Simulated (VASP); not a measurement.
Runs of VASP 6.6.1 on AgF. The structure is cubic, space group Pm-3m (No. 221). The conventional cell has a = 2.976 Å, b = 2.976 Å, c = 2.976 Å, α = 90.00°, β = 90.00°, γ = 90.00°. Ag (site symmetry m-3m) has 8 F at 2.58 Å and 6 Ag at 2.98 Å within 3.4 Å. Within 3.4 Å of F (site symmetry m-3m) lie 8 Ag at 2.58 Å and 6 F at 2.98 Å. 

```tsv
level	k mesh	cutoff (eV)	smearing	grid for exact exchange (PRECFOCK)	share of exact exchange	screening parameter	gap on the mesh (eV)	pressure (GPa)
PBE	6 × 6 × 6	600	fermi-dirac 0.02 eV	-	-	-	none	4.7
PBE	6 × 6 × 6	600	gaussian 0.05 eV	-	-	-	none	4.7
HSE06	4 × 4 × 4	520	fermi-dirac 0.02 eV	Normal	0.25	0.2079 1/Å	1.30	3.2
PBE	6 × 6 × 6	600	fermi-dirac 0.5 eV	-	-	-	none	(a)
PBE	3 × 3 × 3	600	fermi-dirac 0.02 eV	-	-	-	none	4.9
```

Alike in all rows: task single point; potentials or basis VASP PAW PBE potentials, release 64 (Ag, F); no spin polarisation; cell as given.

Question: Fill in the values left out.

Answer: (a) 5.3.

Caveats: some runs use coarse meshes; the structure was generated, so it needn't be the stable form of AgF; the cell stands under pressure (at least some runs); semilocal functionals underestimate gaps, and a narrow one can read as zero (at least some runs); the PAW data sets were made with another functional, which shifts forces and pressure a little (at least some runs); so wide a smearing shifts energies and pressures (at least some runs).

A k mesh can miss the band edges, and the runs leave out spin-orbit coupling on Ag.

A gap of «none» marks levels without a gap at the run's occupations.

Wall-clock times with 2 atoms in the input: PBE single point (4 runs), 3.9 to 7.9 s each; HSE06 single point, 4.9 min. They ran on one MPI rank of Intel Xeon (Emerald Rapids) or Intel Xeon 8481C. Launch command: `mpirun -np 1 vasp_std > vasp.out`. The times give a sense of scale, and aren't a controlled comparison. The hosts were shared, so the times are rough.
